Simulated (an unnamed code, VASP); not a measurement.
GaSb in VASP and in the unnamed code

INCAR

```
  ALGO = Normal
  EDIFF = 1E-6
  ENCUT = 520
  GGA = PE
  ISIF = 2
  ISMEAR = -1
  LASPH = T
  LCHARG = F
  LREAL = F
  LWAVE = F
  NBANDS = 16
  NELM = 100
  PREC = Accurate
  SIGMA = 0.02
```

KPOINTS

```
k-points
0
Gamma
  8 8 8
```

File POSCAR:

```
GaSb
1.0
    0.0895588749      3.0634613089      3.0634613089
    3.0634613089      0.0895588749      3.0634613089
    3.0634613089      3.0634613089      0.0895588749
Ga Sb
1 1
Direct
    0.0020720402      0.0020720402      0.0020720402
    0.2479279598      0.2479279598      0.2479279598
```

Input for the unnamed code:

```yaml
crystal:
  lattice:
    - [0.0895588749, 3.0634613089, 3.0634613089]
    - [3.0634613089, 0.0895588749, 3.0634613089]
    - [3.0634613089, 3.0634613089, 0.0895588749]
  atoms:
    - { symbol: Ga, position: [0.0020720402, 0.0020720402, 0.0020720402] }
    - { symbol: Sb, position: [0.2479279598, 0.2479279598, 0.2479279598] }
kpoints:
  mp_grid: { grid: [8, 8, 8] }
  band_path:
    path:
      - [0.0, 0.0, 0.0]
      - [-0.5, -0.5, 0.0]
      - [-0.375, -0.375, 0.25]
      - [-0.375, 0.0, 0.375]
      - [0.0, 0.0, 0.5]
      - [-0.5, -0.25, 0.25]
    npoints: 1
hamiltonian:
  xc: pbe
scf:
  occupations: { method: fermi_dirac, width: 0.02 }
  n_extra_bands: 4
output:
  forces: true
  stress: true
  eigenvalues: true
  write_density: true
  write_potential: true
  elf: true
  volumetric_format: npy
```

Change from the starting cell: epitaxial_111 strain -3.0%.

Alike in both runs: task single point; functional PBE; k mesh 8 × 8 × 8; occupations fermi-dirac, width 0.02 eV; no spin polarisation.

|  | VASP | unnamed code |
| --- | --- | --- |
| version | VASP 6.6.1 | unnamed code |
| potentials or method | VASP PAW PBE potentials, release 64 (Ga_d, Sb) | plane waves, PAW |
| plane-wave cutoff (eV) | 520 | 420 |
| valence electrons in the cell | 18 | 28 |

|  | VASP | unnamed code | unnamed code less VASP |
| --- | --- | --- | --- |
| pressure (GPa) | 4.9 | 4.8 | -0.08 |
| traceless stress, the component that is largest in VASP (GPa) | -1.32 | -1.33 | -0.002 |
| rms of the force components (eV/Å) | 0.022 | 0.022 | -0.0002 |

Atom by atom the forces differ by 0.000 eV/Å (rms over components). With one functional, cell and mesh, what is left measures potentials, basis and numerics. VASP's potentials hold 18 valence electrons a cell and the unnamed code's 28, so a difference there can come from the potentials and not from the codes.

Spin-orbit coupling is off throughout.

Run times:

|  | VASP | unnamed code |
| --- | --- | --- |
| wall time | not given | 3 s |
| run on | 1 core | 2 threads |
| processor | Intel Xeon 8259CL | AMD EPYC 7R13 (Zen 3) |
| launch command | `mpirun -np 1 vasp_std > vasp.out` | `dft run input.yaml --threads 2 --pin off --max-ram 29491MiB --backend cpu --events-out ev --progress --plain --runs-dir out` |

Each time is that of a single run on a shared host, so it is rough. A time includes anything else that the run computed. The unnamed code was a development build. These times show the scale of the cost.
